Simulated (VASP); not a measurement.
# BiIr (Imm2) in VASP: single point with PBE

Aim: the single point of BiIr with PBE.

All numbers are computed with VASP 6.6.1; they aren't measurements. Logs are shortened: lines on timing, memory, paths and dates and some standing lists are left out, and cuts for length are marked.

## 1. The cell of the first run

It takes space group Imm2 (No. 44, orthorhombic). The conventional cell has a = 4.338 Å, b = 4.338 Å, c = 6.135 Å, α = 90.00°, β = 90.00°, γ = 90.00°. Within 3.4 Å of Ir (site symmetry mm2) lie 4 Bi at 2.55 to 2.78 Å. Within 3.4 Å of Bi (site symmetry mm2) lie 4 Ir at 2.55 to 2.78 Å.

## 2. Single point, PBE (atom 2 (Bi) moved 0.2 Å along y)

File INCAR:

```
PREC     = Accurate       # precision mode
ENCUT    = 500            # plane-wave cutoff, eV
EDIFF    = 1E-6           # SCF threshold, eV
ISMEAR   = 0              # smearing method
SIGMA    = 0.05           # smearing width, eV
LREAL    = F              # projectors in reciprocal space
LASPH    = T              # aspherical terms in the spheres
NELM     = 120            # most SCF steps
ALGO     = Normal         # electronic algorithm
ISIF     = 2              # what is computed and relaxed
LWAVE    = F              # write WAVECAR
LCHARG   = F              # write CHGCAR
GGA      = PE             # functional
NBANDS   = 19             # bands
GGA_COMPAT= F
```

File KPOINTS:

```
regular mesh
0
Gamma
  10 10 10
```

File POSCAR:

```
BiIr
1.0
    0.0000000000      3.0674769725      3.0674769725
    3.0674769725      0.0000000000      3.0674769725
    3.0674769725      3.0674769725      0.0000000000
Ir Bi
1 1
Direct
    0.0000000000      0.0000000000      0.0000000000
    0.2826000817      0.2173999183      0.2826000817
```

Potentials or basis: VASP PAW PBE potentials, release 64 (Ir, Bi_d).

Started as:

```
cat potpaw_PBE.64/Ir/POTCAR potpaw_PBE.64/Bi_d/POTCAR > POTCAR
mpirun -np 1 vasp_std > vasp.out
```

OUTCAR:

```text
PREC = Accurate
   ENCUT = 500
   EDIFF = 1E-6
   ISMEAR = 0
   LREAL = F
   LASPH = T
   NELM = 120
   ISIF = 2
   GGA = PE

 ion  position               nearest neighbor table
   1  0.000  0.000  0.000-   2 2.55   2 2.55   2 2.78   2 2.78
   2  0.283  0.217  0.283-   1 2.55   1 2.55   1 2.78   1 2.78

  LATTYP: Found a face centered cubic cell.
 ALAT       =     6.1349539450

  Lattice vectors:

 A1 = (   0.0000000000,   3.0674769725,   3.0674769725)
 A2 = (   3.0674769725,   0.0000000000,   3.0674769725)
 A3 = (   3.0674769725,   3.0674769725,   0.0000000000)

Analysis of symmetry for initial positions (statically):
=====================================================================
 Subroutine PRICEL returns:
 Original cell was already a primitive cell.

 Routine SETGRP: Setting up the symmetry group for a
 face centered cubic supercell.

 Subroutine GETGRP returns: Found  4 space group operations
 (whereof  4 operations were pure point group operations)
 out of a pool of 48 trial point group operations.

The static configuration has the point symmetry C_2v.

Analysis of symmetry for dynamics (positions and initial velocities):
=====================================================================
 Subroutine PRICEL returns:
 Original cell was already a primitive cell.

 Routine SETGRP: Setting up the symmetry group for a
 face centered cubic supercell.

 Subroutine GETGRP returns: Found  4 space group operations
 (whereof  4 operations were pure point group operations)
 out of a pool of 48 trial point group operations.

The dynamic configuration has the point symmetry C_2v.

 Subroutine INISYM returns: Found  4 space group operations
 (whereof  4 operations are pure point group operations),
 and found     1 'primitive' translations

----------------------------------------------------------------------------------------

                                     Primitive cell

  volume of cell :      57.7263

  direct lattice vectors                    reciprocal lattice vectors
     0.000000000  3.067476973  3.067476973    -0.163000409  0.163000409  0.163000409
     3.067476973  0.000000000  3.067476973     0.163000409 -0.163000409  0.163000409
     3.067476973  3.067476973  0.000000000     0.163000409  0.163000409 -0.163000409

  length of vectors
     4.338067537  4.338067537  4.338067537     0.282324989  0.282324989  0.282324989

  position of ions in fractional coordinates (direct lattice)
     0.000000000  0.000000000  0.000000000
     0.282600082  0.217399918  0.282600082

  ion indices of the primitive-cell ions
   primitive index   ion index
                 1           1
                 2           2

----------------------------------------------------------------------------------------

 KPOINTS: regular mesh

Automatic generation of k-mesh.
 Grid dimensions read from file:
 generate k-points for:   10   10   10

 Generating k-lattice:

  Cartesian coordinates                     Fractional coordinates (reciprocal lattice)
    -0.016300041  0.016300041  0.016300041     0.100000000  0.000000000  0.000000000
     0.016300041 -0.016300041  0.016300041     0.000000000  0.100000000  0.000000000
     0.016300041  0.016300041 -0.016300041     0.000000000  0.000000000  0.100000000

  Length of vectors
     0.028232499  0.028232499  0.028232499

  Shift w.r.t. Gamma in fractional coordinates (k-lattice)
     0.000000000  0.000000000  0.000000000

 Subroutine IBZKPT returns following result:
 ===========================================

 Found    171 irreducible k-points:

 Following reciprocal coordinates:
            Coordinates               Weight
  0.000000  0.000000  0.000000      1.000000
  0.100000  0.000000  0.000000      4.000000
  0.000000  0.100000  0.000000      4.000000
  0.200000  0.000000  0.000000      4.000000
  0.000000  0.200000  0.000000      4.000000
  0.300000  0.000000  0.000000      4.000000
[... 16 lines left out ...]
  0.000000  0.400000  0.100000      8.000000
  0.100000  0.000000  0.400000      4.000000
 [... further k-points ...]
   k-points           NKPTS =    171   k-points in BZ     NKDIM =    171   number of bands    NBANDS=     19
   number of dos      NEDOS =    301   number of ions     NIONS =      2
   total plane-waves  NPLWV =  32768
   dimension x,y,z NGX =    32 NGY =   32 NGZ =   32
   dimension x,y,z NGXF=    64 NGYF=   64 NGZF=   64
   ions per type =               1   1
   NGX,Y,Z   is equivalent  to a cutoff of  12.26, 12.26, 12.26 a.u.
   NGXF,Y,Z  is equivalent  to a cutoff of  24.53, 24.53, 24.53 a.u.
 SYSTEM =  unknown system
   PREC   = accura    normal or accurate (medium, high low for compatibility)
   ISTART =      0    job   : 0-new  1-cont  2-samecut
   ICHARG =      2    charge: 1-file 2-atom 10-const
   ISPIN  =      1    spin polarized calculation?
   LNONCOLLINEAR =      F non collinear calculations
   LSORBIT =      F    spin-orbit coupling
   LASPH  =      T    aspherical Exc in radial PAW
   ENCUT  =  500.0 eV  36.75 Ry    6.06 a.u.   7.91  7.91  7.91*2*pi/ulx,y,z
   NELM   =    120;   NELMIN=  2; NELMDL= -5     # of ELM steps
   EDIFF  = 0.1E-05   stopping-criterion for ELM
   LREAL  =      F    real-space projection
   EDIFFG = 0.1E-04   stopping-criterion for IOM
   NSW    =      0    number of steps for IOM
   IBRION =     -1    ionic relax: 0-MD 1-quasi-New 2-CG
   NFREE  =      0    steps in history (QN), initial steepest desc. (CG)
   ISIF   =      2    stress and relaxation
   ISYM   =      2    0-nonsym 1-usesym 2-fastsym
   POTIM  = 0.5000    time-step for ionic-motion
   TEBEG  =    0.0;   TEEND  =   0.0 temperature during run
   PSTRESS=    0.0 pullay stress
   NELECT =      24.0000    total number of electrons
   NUPDOWN=      -1.0000    fix difference up-down
   EMIN   =  10.00;   EMAX   =-10.00  energy-range for DOS
   EFERMI =   0.00;   METHOD = LEGACY
   ISMEAR =     0;   SIGMA  =   0.05  broadening in eV -4-tet -1-fermi 0-gaus
   EFERMI_NEDOS =   21; number of points for ismear=-14 and -15
   IALGO  =     38    algorithm
   IMIX   =      4    mixing-type and parameters
     AMIX     =   0.40;   BMIX     =  1.00
     AMIX_MAG =   1.60;   BMIX_MAG =  1.00
  volume/ion in A,a.u.               =      28.86       194.78
  Fermi-wavevector in a.u.,A,eV,Ry     =   1.221858  2.308976 20.312628  1.492936
  Thomas-Fermi vector in A             =   2.357025
   LORBIT       =      0    0 simple, 1 ext, 2 COOP (PROOUT), +10 PAW based schemes
   GGA     = PE    functional components
   LHFCALC =     F    Hartree Fock is set to
   AEXX    =    0.0000 exact exchange contribution
   IVDW    =     0    specifies the selected vdW correction
   LEPSILON=     F    determine dielectric tensor
   LRPA    =     F    only Hartree local field effects (RPA)
 non-spin polarized calculation
 Gauss-broadening in eV      SIGMA  =   0.05
  energy-cutoff  :      500.00
  volume of cell :       57.73
 maximum number of plane-waves:      1477
   NGX = 15   NGY = 15   NGZ = 15

 number of electron      23.9999996 magnetization

 Free energy of the ion-electron system (eV)
  ---------------------------------------------------
  ext. energy  EPLUGINS =         0.00000000
  ---------------------------------------------------
  free energy    TOTEN  =       -11.24246633 eV

  energy without entropy =      -11.24108319  energy(sigma->0) =      -11.24177476

 E-fermi :   5.2194     XC(G=0):  -9.9138

 val. band max:        5.2168284621   @ k =  -0.4000   0.4000   0.1000
 cond. band min:       5.2414082951   @ k =   0.1000  -0.3000  -0.1000
 fundamental gap:      0.0245798329
 Fermi energy:         5.2193857437

 k-point     1 :       0.0000    0.0000    0.0000
  band No.  band energies     occupation
      1     -17.4097      2.00000
      2     -17.4009      2.00000
      3     -17.3947      2.00000
      4     -17.3548      2.00000
      5     -17.3528      2.00000
      6      -6.7688      2.00000
[... 11 lines left out ...]
     18      12.3625      0.00000
     19      13.4067      0.00000

 k-point     2 :       0.1000    0.0000    0.0000
  band No.  band energies     occupation
      1     -17.4110      2.00000
      2     -17.4021      2.00000
      3     -17.3946      2.00000
      4     -17.3539      2.00000
      5     -17.3526      2.00000
      6      -6.6872      2.00000
[... 11 lines left out ...]
     18      12.6514      0.00000
     19      14.3326      0.00000

 k-point     3 :       0.0000    0.1000    0.0000
  band No.  band energies     occupation
      1     -17.4096      2.00000
      2     -17.4006      2.00000
      3     -17.3946      2.00000
      4     -17.3543      2.00000
      5     -17.3526      2.00000
      6      -6.6968      2.00000
[... 11 lines left out ...]
     18      12.6779      0.00000
     19      14.2897      0.00000

 k-point     4 :       0.2000    0.0000    0.0000
  band No.  band energies     occupation
      1     -17.4149      2.00000
      2     -17.4048      2.00000
      3     -17.3942      2.00000
      4     -17.3523      2.00000
      5     -17.3520      2.00000
      6      -6.4615      2.00000
[... 11 lines left out ...]
     18      13.1925      0.00000
     19      14.4372      0.00000

 k-point     5 :       0.0000    0.2000    0.0000
  band No.  band energies     occupation
      1     -17.4099      2.00000
      2     -17.3999      2.00000
      3     -17.3942      2.00000
      4     -17.3532      2.00000
      5     -17.3521      2.00000
      6      -6.4989      2.00000
[... 11 lines left out ...]
     18      13.2498      0.00000
     19      14.3049      0.00000
[... 334 lines left out ...]
      2     -17.3983      2.00000
      3     -17.3921      2.00000
      4     -17.3528      2.00000
      5     -17.3504      2.00000
      6      -6.2618      2.00000
[... 11 lines left out ...]
     18      14.1015      0.00000
     19      15.0286      0.00000

 k-point    22 :       0.4000    0.1000    0.0000
  band No.  band energies     occupation
      1     -17.4258      2.00000
      2     -17.4065      2.00000
      3     -17.3933      2.00000
      4     -17.3524      2.00000
      5     -17.3486      2.00000
      6      -5.9052      2.00000
[... 11 lines left out ...]
     18      14.0220      0.00000
     19      15.2245      0.00000

 k-point    23 :       0.0000    0.4000    0.1000
  band No.  band energies     occupation
      1     -17.4105      2.00000
      2     -17.4011      2.00000
      3     -17.3925      2.00000
      4     -17.3524      2.00000
      5     -17.3494      2.00000
      6      -6.0116      2.00000
[... 11 lines left out ...]
     18      13.8406      0.00000
     19      15.1769      0.00000

 k-point    24 :       0.1000    0.0000    0.4000
  band No.  band energies     occupation
      1     -17.4214      2.00000
      2     -17.4091      2.00000
      3     -17.3914      2.00000
      4     -17.3525      2.00000
      5     -17.3478      2.00000
      6      -5.9239      2.00000
[... 11 lines left out ...]
     18      13.8479      0.00000
     19      15.3211      0.00000

 [... further k-points ...]

------------------------ aborting loop because EDIFF is reached ----------------------------------------

  FORCE on cell =-STRESS in cart. coord.  units (eV):
  Direction    XX          YY          ZZ          XY          YZ          ZX
  --------------------------------------------------------------------------------------
  -------------------------------------------------------------------------------------
  Total        0.8495791      0.0685951      0.8495791      0.0000000      0.0000000     -2.8634542
  in kB       23.5798197      1.9038380     23.5798197      0.0000000      0.0000000    -79.4743325
  external PRESSURE =      16.3544925 kB  Pullay stress =       0.0000000 kB

 VOLUME and BASIS-vectors are now :
 -----------------------------------------------------------------------------
  energy-cutoff  :      500.00
  volume of cell :       57.73
      direct lattice vectors                 reciprocal lattice vectors
     0.000000000  3.067476973  3.067476973    -0.163000409  0.163000409  0.163000409
     3.067476973  0.000000000  3.067476973     0.163000409 -0.163000409  0.163000409
     3.067476973  3.067476973  0.000000000     0.163000409  0.163000409 -0.163000409

 POSITION                                       TOTAL-FORCE (eV/Angst)
 -----------------------------------------------------------------------------------
      0.00000      0.00000      0.00000         0.000000      1.967492      0.000000
      1.53374      1.73374      1.53374        -0.000000     -1.967492     -0.000000
 -----------------------------------------------------------------------------------
    total drift:                               -0.000000      0.000171      0.000000

  FREE ENERGIE OF THE ION-ELECTRON SYSTEM (eV)
  ---------------------------------------------------
  free  energy   TOTEN  =       -11.2424663316 eV

  energy  without entropy=      -11.2410831874  energy(sigma->0) =      -11.24177476
```

It took 40 s on 1 thread of Intel Xeon 6975P-C (Granite Rapids), shared host; peak memory 0.31 GiB.

What came out:

```
Free energy            : -11.2425 eV
Pressure               : 1.6 GPa
Largest force          : 1.967 eV/Å
Band gap on the k mesh : zero (bands 12 and 13 overlap by 2.87 eV)
```

Forces in eV/Å, atoms in the order of the input:
```
Ir   0.000  1.967  0.000
Bi   0.000 -1.967  0.000
```

Levels at points of the mesh, in eV from the Fermi level:
| k point | band 9 | band 10 | band 11 | band 12 | band 13 | band 14 | band 15 | band 16 |
| --- | --- | --- | --- | --- | --- | --- | --- | --- |
| (0.00, 0.00, 0.00) | -3.09 | -1.55 | -1.46 | 2.23 | 4.42 | 4.73 | 4.95 | 6.73 |
| (0.50, 0.00, 0.00) | -2.79 | -1.64 | -1.38 | -1.37 | 1.99 | 2.61 | 3.87 | 7.69 |
| (0.00, 0.50, 0.00) | -3.25 | -1.54 | -1.30 | -1.11 | 2.44 | 2.96 | 3.64 | 7.62 |
| (0.50, 0.50, 0.00) | -2.24 | -1.62 | -1.42 | -1.13 | 0.08 | 0.15 | 4.84 | 5.23 |
| (0.50, 0.00, 0.50) | -1.88 | -1.64 | -1.44 | -1.23 | -0.20 | 0.26 | 4.80 | 5.36 |

Caveat: the cell differs from its parent crystal (atom 2 (Bi) moved 0.2 Å along y); spin-orbit coupling is left out, which moves the levels of the heavy elements; forces of over 1 eV/Å act on the atoms, so gaps and moduli don't describe the material at rest.

The gap in the log of VASP goes by the Fermi energy; the results here count the filled bands.